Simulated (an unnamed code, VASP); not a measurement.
## CsPbCl3 in VASP and in the unnamed code

Contents of INCAR:

```
SYSTEM = CsPbCl3
PREC = Accurate
ENCUT = 520
EDIFF = 1E-7
ISMEAR = 0
SIGMA = 0.01
LREAL = .False.
LASPH = .True.
NELM = 150
ALGO = Normal
ISIF = 2
LWAVE = .False.
LCHARG = .False.
LNONCOLLINEAR = .True.
MAGMOM = 0 0 0 0 0 0 0 0 0 0 0 0 0 0 0
LORBIT = 11
LSORBIT = .True.
GGA_COMPAT = .False.
LORBMOM = .True.
GGA = PE
NBANDS = 59
```

Contents of KPOINTS:

```
Automatic mesh
0
Gamma
  4 4 4
  0 0 0
```

The input POSCAR:

```
CsPbCl3
1.0
    5.6770717179      0.0000000000      0.0000000000
    0.0000000000      5.6770717179      0.0000000000
    0.0000000000      0.0000000000      5.6770717179
Cs Pb Cl
1 1 3
Direct
    0.0000000000      0.0000000000      0.0000000000
    0.5000000000      0.5000000000      0.5000000000
    0.5000000000      0.5000000000      0.0000000000
    0.5000000000      0.0000000000      0.5000000000
    0.0000000000      0.5000000000      0.5000000000
```

Input for the unnamed code:

```yaml
crystal:
  lattice:
    - [5.6770717179, 0.0, 0.0]
    - [0.0, 5.6770717179, 0.0]
    - [0.0, 0.0, 5.6770717179]
  atoms:
    - { symbol: Cs, position: [0.0, 0.0, 0.0] }
    - { symbol: Pb, position: [0.5, 0.5, 0.5] }
    - { symbol: Cl, position: [0.5, 0.5, 0.0] }
    - { symbol: Cl, position: [0.5, 0.0, 0.5] }
    - { symbol: Cl, position: [0.0, 0.5, 0.5] }
kpoints:
  mp_grid: { grid: [4, 4, 4] }
  band_path:
    path: [[0.0, 0.0, 0.0], [0.0, 0.5, 0.0], [0.5, 0.5, 0.0], [0.5, 0.5, 0.5]]
    npoints: 1
hamiltonian:
  xc: pbe
scf:
  occupations: { method: fixed }
  n_extra_bands: 10
magnetization:
  noncollinear: true
  spin_orbit: true
output:
  forces: true
  stress: true
  eigenvalues: true
  write_density: true
  write_potential: true
  elf: true
  volumetric_format: npy
```

Alike in both runs: task single point; functional PBE; k mesh 4 × 4 × 4; non-collinear spin, spin-orbit coupling.

```csv
,VASP,unnamed code
version,VASP 6.6.1,unnamed code
potentials or method,"VASP PAW PBE potentials, release 64 (Cs_sv, Pb_d, Cl)","plane waves, PAW"
plane-wave cutoff (eV),520,420
occupations,"gaussian, width 0.01 eV",fixed
valence electrons in the cell,44,44
```

|  | VASP | unnamed code | unnamed code less VASP |
| --- | --- | --- | --- |
| pressure (GPa) | 0.7 | 0.7 | +0.02 |

Time and hardware:

|  | VASP | unnamed code |
| --- | --- | --- |
| wall time | not given | 5.7 s |
| run on | 1 core | 4 threads |
| processor | Intel Xeon 6975P-C (Granite Rapids) | Intel Xeon 6975P-C (Granite Rapids) |
| launch command | `mpirun -np 1 vasp_ncl > vasp.out` | `dft run input.yaml --threads 4 --pin off --max-ram 7372MiB --backend cpu --events-out ev --progress --plain --runs-dir out` |

Each run was timed once on a shared host, so it is rough. A time includes anything else that the run computed. The unnamed code was a development build. These times show the scale of the cost.
